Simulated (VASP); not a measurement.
# AlAs (F-43m) in VASP: G0W0 quasiparticle levels with PBE

Aim: the G0W0 quasiparticle levels of AlAs with PBE.

All numbers are computed with VASP 6.6.1; they aren't measurements. Logs are shortened: lines on timing, memory, paths and dates and some standing lists are left out, and cuts for length are marked.

## Step 1: The cell of the first run

Symmetry: F-43m, No. 216, cubic system. The conventional cell has a = 5.962 Å, b = 5.962 Å, c = 5.962 Å, α = 90.00°, β = 90.00°, γ = 90.00°. Al (site symmetry -43m) has 4 As at 2.58 Å within 3.4 Å. Within 3.4 Å of As (site symmetry -43m) lie 4 Al at 2.58 Å.

## Step 2: G0W0 quasiparticle levels, PBE

POSCAR

```
AlAs
1.0
    0.0000000000      2.9808708697      2.9808708697
    2.9808708697      0.0000000000      2.9808708697
    2.9808708697      2.9808708697      0.0000000000
Al As
1 1
Direct
    0.0000000000      0.0000000000      0.0000000000
    0.2500000000      0.2500000000      0.2500000000
```

INCAR.step1

```
SYSTEM = AlAs
PREC = Accurate
ENCUT = 500
EDIFF = 1E-8
ISMEAR = 0
SIGMA = 0.01
LREAL = .False.
LASPH = .True.
NELM = 60
ALGO = Normal
LWAVE = .True.
LCHARG = .False.
GGA = PE
```

INCAR.step2

```
SYSTEM = AlAs
PREC = Accurate
ENCUT = 500
EDIFF = 1E-8
ISMEAR = 0
SIGMA = 0.01
LREAL = .False.
LASPH = .True.
NELM = 1
ALGO = Exact
LWAVE = .True.
LCHARG = .False.
GGA = PE
NBANDS = 224
LOPTICS = .True.
ISTART = 1
```

INCAR.step3

```
SYSTEM = AlAs
PREC = Accurate
ENCUT = 500
EDIFF = 1E-8
ISMEAR = 0
SIGMA = 0.01
LREAL = .False.
LASPH = .True.
ALGO = EVGW0
LWAVE = .False.
LCHARG = .False.
GGA = PE
NELMGW = 1
NBANDS = 224
ENCUTGW = 150.0
NOMEGA = 96
PRECFOCK = Fast
ISTART = 1
NBANDSGW = 12
OMEGAMAX = 20
```

KPOINTS

```
Automatic mesh
0
Gamma
  4 4 4
  0 0 0
```

Potentials or basis: VASP PAW PBE potentials, release 64 (Al_GW, As_GW).

Command:

```console
$ cat potpaw_PBE.64/Al_GW/POTCAR potpaw_PBE.64/As_GW/POTCAR > POTCAR
$ cp INCAR.step1 INCAR
$ mpirun -np 1 vasp_std > vasp.out
$ cp INCAR.step2 INCAR
$ mpirun -np 1 vasp_std > vasp.out
$ cp INCAR.step3 INCAR
$ mpirun -np 1 vasp_std > vasp.out
```

OUTCAR:

```text
SYSTEM = AlAs
   PREC = Accurate
   ENCUT = 500
   EDIFF = 1E-8
   ISMEAR = 0
   LREAL = .False.
   LASPH = .True.
   GGA = PE
   NELMGW = 1
   ENCUTGW = 150.0
   PRECFOCK = Fast
   ISTART = 1

 ion  position               nearest neighbor table
   1  0.000  0.000  0.000-   2 2.58   2 2.58   2 2.58   2 2.58
   2  0.250  0.250  0.250-   1 2.58   1 2.58   1 2.58   1 2.58

  LATTYP: Found a face centered cubic cell.
 ALAT       =     5.9617417394

  Lattice vectors:

 A1 = (   0.0000000000,   2.9808708697,   2.9808708697)
 A2 = (   2.9808708697,   0.0000000000,   2.9808708697)
 A3 = (   2.9808708697,   2.9808708697,   0.0000000000)

Analysis of symmetry for initial positions (statically):
=====================================================================
 Subroutine PRICEL returns:
 Original cell was already a primitive cell.

 Routine SETGRP: Setting up the symmetry group for a
 face centered cubic supercell.

 Subroutine GETGRP returns: Found 24 space group operations
 (whereof 24 operations were pure point group operations)
 out of a pool of 48 trial point group operations.

The static configuration has the point symmetry T_d .

Analysis of symmetry for dynamics (positions and initial velocities):
=====================================================================
 Subroutine PRICEL returns:
 Original cell was already a primitive cell.

 Routine SETGRP: Setting up the symmetry group for a
 face centered cubic supercell.

 Subroutine GETGRP returns: Found 24 space group operations
 (whereof 24 operations were pure point group operations)
 out of a pool of 48 trial point group operations.

The dynamic configuration has the point symmetry T_d .

 Subroutine INISYM returns: Found 24 space group operations
 (whereof 24 operations are pure point group operations),
 and found     1 'primitive' translations

----------------------------------------------------------------------------------------

[... 73 lines left out ...]
   ENCUT  =  500.0 eV  36.75 Ry    6.06 a.u.   7.69  7.69  7.69*2*pi/ulx,y,z
   NELM   =     60;   NELMIN=  2; NELMDL=  0     # of ELM steps
   EDIFF  = 0.1E-07   stopping-criterion for ELM
   LREAL  =      F    real-space projection
   EDIFFG = 0.1E-06   stopping-criterion for IOM
   NSW    =      0    number of steps for IOM
   IBRION =     -1    ionic relax: 0-MD 1-quasi-New 2-CG
   NFREE  =      0    steps in history (QN), initial steepest desc. (CG)
   ISIF   =      0    stress and relaxation
   ISYM   =      3    0-nonsym 1-usesym 2-fastsym
   POTIM  = 0.5000    time-step for ionic-motion
   TEBEG  =    0.0;   TEEND  =   0.0 temperature during run
   PSTRESS=    0.0 pullay stress
   NELECT =       8.0000    total number of electrons
   NUPDOWN=      -1.0000    fix difference up-down
   EMIN   =  10.00;   EMAX   =-10.00  energy-range for DOS
   EFERMI =   0.00;   METHOD = LEGACY
   ISMEAR =     0;   SIGMA  =   0.01  broadening in eV -4-tet -1-fermi 0-gaus
   EFERMI_NEDOS =   21; number of points for ismear=-14 and -15
   IALGO  =     38    algorithm
   IMIX   =      4    mixing-type and parameters
     AMIX     =   0.40;   BMIX     =  1.00
     AMIX_MAG =   1.60;   BMIX_MAG =  1.00
  volume/ion in A,a.u.               =      26.49       178.74
  Fermi-wavevector in a.u.,A,eV,Ry     =   0.871803  1.647469 10.340977  0.760040
  Thomas-Fermi vector in A             =   1.990962
   LORBIT       =      0    0 simple, 1 ext, 2 COOP (PROOUT), +10 PAW based schemes
   GGA     = PE    functional components
   LHFCALC =     T    Hartree Fock is set to
   PRECFOCK=fast      Normal, Fast or Accurate (Low or Medium for compatibility)
   ENCUT4O =  -1.0   cutoff for four orbital integrals eV
   NKREDX  =     1    reduce k-point grid by
   NKREDY  =     1    reduce k-point grid by
   NKREDZ  =     1    reduce k-point grid by
   AEXX    =    1.0000 exact exchange contribution
   HFSCREEN=    0.0000 screening length (either q_TF or 0.3 A-1)
   HFSCREENC=   0.0000 screening length for correlation (either q_TF or 0.3 A-1)
   ENCUTFOCK=  -1.0 apply spherical cutoff to Coloumb kernel
   IVDW    =     0    specifies the selected vdW correction
   LEPSILON=     F    determine dielectric tensor
   LRPA    =     F    only Hartree local field effects (RPA)
   LRPAFORCE           =     F    calculate RPA forces
   ENCUTGW             = 150.0    cutoff for response function in eV
   ENCUTGWSOFT         = 120.0    soft cutoff for Coulomb kernel in GW response function in eV
   ENCUTLF             =  -1.0    cutoff for local field effects
   NELMGW              =     1    number of iterations in solving QP/BSE equation
   NELMHF              =     1    number of iterations in the inner HF iteration
   NKREDLFX            =     1    NKREDLFY  =   1   NKREDLFZ  =   1
 non-spin polarized calculation
 Gauss-broadening in eV      SIGMA  =   0.01
  energy-cutoff  :      500.00
  volume of cell :       52.97
 maximum number of plane-waves:      1363
 NGX is ok and might be reduce to    32
   NGX = 15   NGY = 15   NGZ = 15
 maximum number of plane-waves:       229
 NGX is ok and might be reduce to    18

 QP shifts <psi_nk| G(iteration)W_0 |psi_nk>: iteration 1
 for sc-GW calculations column KS-energies equals QP-energies in previous step
 and V_xc(KS)=  KS-energies - (<T + V_ion + V_H > + <T+V_H+V_ion>^1  + <V_x>^1)

 k-point   1 :       0.0000    0.0000    0.0000
  band No.  KS-energies  QP-energies   sigma(KS)   V_xc(KS)     V^pw_x(r,r')   Z            occupation Imag(sigma)

      1      -8.7693      -9.0935     -11.3168     -10.7748     -17.4757       0.5981       2.0000       0.9258
      2       2.3039       1.7453     -11.6963     -10.9436     -12.8449       0.7421       2.0000       0.0426
      3       2.3039       1.7453     -11.6963     -10.9436     -12.8449       0.7421       2.0000       0.0426
      4       2.3039       1.7453     -11.6963     -10.9436     -12.8449       0.7421       2.0000       0.0426
      5       3.1732       3.4291      -9.3579      -9.6985      -5.8258       0.7514       0.0000      -0.0650
      6       6.3005       6.3649      -8.6686      -8.7567      -4.2714       0.7317       0.0000      -0.0984
      7       6.3005       6.3649      -8.6686      -8.7567      -4.2714       0.7317       0.0000      -0.0984
      8       6.3005       6.3649      -8.6686      -8.7567      -4.2714       0.7317       0.0000      -0.0984
      9      10.3764      10.1571      -7.1832      -6.8886      -2.0173       0.7447       0.0000      -0.2717
     10      10.9856      10.9754      -8.6189      -8.6048      -3.3729       0.7237       0.0000      -0.2506
     11      10.9856      10.9754      -8.6189      -8.6048      -3.3729       0.7237       0.0000      -0.2506
     12      13.1939      12.9312      -7.4678      -7.1092      -1.8011       0.7324       0.0000      -0.5316
[... 100 lines left out ...]
      1      -7.2401      -7.5352     -12.1028     -11.6572     -17.5482       0.6620       2.0000       0.7583
      2      -2.4181      -2.9762     -10.4487      -9.6229     -13.4938       0.6758       2.0000       0.2015
      3      -0.3341      -0.9658     -10.4694      -9.5780     -12.4526       0.7087       2.0000       0.0887
      4      -0.0506      -0.6665     -10.3808      -9.5188     -12.1603       0.7144       2.0000       0.0749
      5       6.5551       6.4618      -8.4903      -8.3645      -4.2639       0.7418       0.0000      -0.0987
      6       7.1192       7.2860      -9.6847      -9.9158      -5.1063       0.7215       0.0000      -0.1263
      7       7.4021       7.4831      -8.4835      -8.5956      -3.5947       0.7229       0.0000      -0.1458
      8       8.1658       8.0676      -8.2098      -8.0764      -3.5713       0.7356       0.0000      -0.1364
      9      11.8111      11.7700      -9.4094      -9.3506      -3.3345       0.6993       0.0000      -0.4642
     10      13.4308      13.4450      -9.6460      -9.6659      -3.5400       0.7145       0.0000      -0.5646
     11      13.8506      13.7679      -8.8815      -8.7655      -2.7687       0.7126       0.0000      -0.6078
     12      14.9086      14.9234      -9.1799      -9.2006      -3.0753       0.7152       0.0000      -0.6517
```

OUTCAR.step2:

```text
SYSTEM = AlAs
   PREC = Accurate
   ENCUT = 500
   EDIFF = 1E-8
[... 690 lines left out ...]
  --------------------------------------------------------------------------------------------------------------
     0.00000    29.86692    29.86692    29.86692     0.00000     0.00000    -0.00000
     1.87341    25.56592    25.56592    25.56592     0.00000    -0.00000    -0.00000
     3.74683    13.81112    13.81112    13.81112     0.00000     0.00000     0.00000
     5.62024    -8.85280    -8.85280    -8.85280    -0.00000    -0.00000    -0.00000
     7.49365    -2.18841    -2.18841    -2.18841    -0.00000    -0.00000     0.00000
     9.36707    -2.80522    -2.80522    -2.80522     0.00000     0.00000     0.00000
[... 92 lines left out ...]
   183.59454     0.99228     0.99228     0.99228    -0.00000    -0.00000     0.00000
   185.46796     0.99244     0.99244     0.99244    -0.00000    -0.00000     0.00000
```

Wall time 8.6 min (1 thread of Intel Xeon 8259CL, shared host); peak memory 0.64 GiB.

Results:

```yaml
Quasiparticle_gap: 1.68 eV
Least_direct_quasiparticle_gap: 1.68 eV
Band_gap_of_the_starting_levels_on_the_mesh: 0.87 eV
Least_direct_gap_of_the_starting_levels_on_the_mesh: 0.87 eV
```

Caveat: the k points lie up to 0.46 Å⁻¹ apart; bands, screening cutoff and mesh are small and nothing is extrapolated, so the quasiparticle values aren't converged.
